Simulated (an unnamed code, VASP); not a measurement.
ScAl4: VASP beside the unnamed code

```
CELL_PARAMETERS angstrom
10.65928 0.00000 0.00000
-5.32964 9.23121 0.00000
0.00000 0.00000 3.13585
ATOMIC_POSITIONS crystal
Sc 0.50000 0.00000 0.00000
Sc 0.00000 0.50000 0.00000
Sc 0.50000 0.50000 0.00000
Al 0.86042 0.13958 0.00000
Al 0.86042 0.72085 0.00000
Al 0.27915 0.13958 0.00000
Al 0.13958 0.86042 0.00000
Al 0.13958 0.27915 0.00000
Al 0.72085 0.86042 0.00000
Al 0.74816 0.25184 0.50000
Al 0.74816 0.49631 0.50000
Al 0.50369 0.25184 0.50000
Al 0.25184 0.74816 0.50000
Al 0.25184 0.50369 0.50000
Al 0.49631 0.74816 0.50000
```

Alike in both runs: functional PBE; k mesh 3 × 3 × 2; occupations gaussian, width 0.1 eV; no spin polarisation.

The unnamed code relaxed the structure, and its values are those at the end. VASP's run is a single point on that final structure, the one shown.

|  | VASP | unnamed code |
| --- | --- | --- |
| version | VASP 6.6.1 | unnamed code |
| potentials or method | VASP PAW PBE potentials, release 64 (Sc_sv, Al) | scalar-relativistic, plane waves, PAW |
| plane-wave cutoff (eV) | 520 | 420 |
| valence electrons in the cell | 69 | 69 |

|  | VASP | unnamed code | unnamed code less VASP |
| --- | --- | --- | --- |
| gap on the k mesh at the Fermi level (eV) | none | none | - |
| pressure (GPa) | 0.0 | 0.0 | 0.00 |
| rms of the force components (eV/Å) | 0.004 | 0.004 | -0.0004 |

A gap of «none» marks a metal or a gap that the smearing closes.

The k mesh is coarse, so the values compare programs but aren't converged.

Cost of the runs:

- unnamed code: 6.2 min of wall time on 1 thread of an Arm Neoverse V2, started by `dft run input.yaml --threads 1 --pin off --max-ram 2560MiB --backend cpu --events-out ev --progress --plain --runs-dir out`.

Each time is that of a single run on a shared host, so it is rough. The unnamed code's time covers its whole relaxation, of 35 steps. The unnamed code was a development build. These times show the scale of the cost.
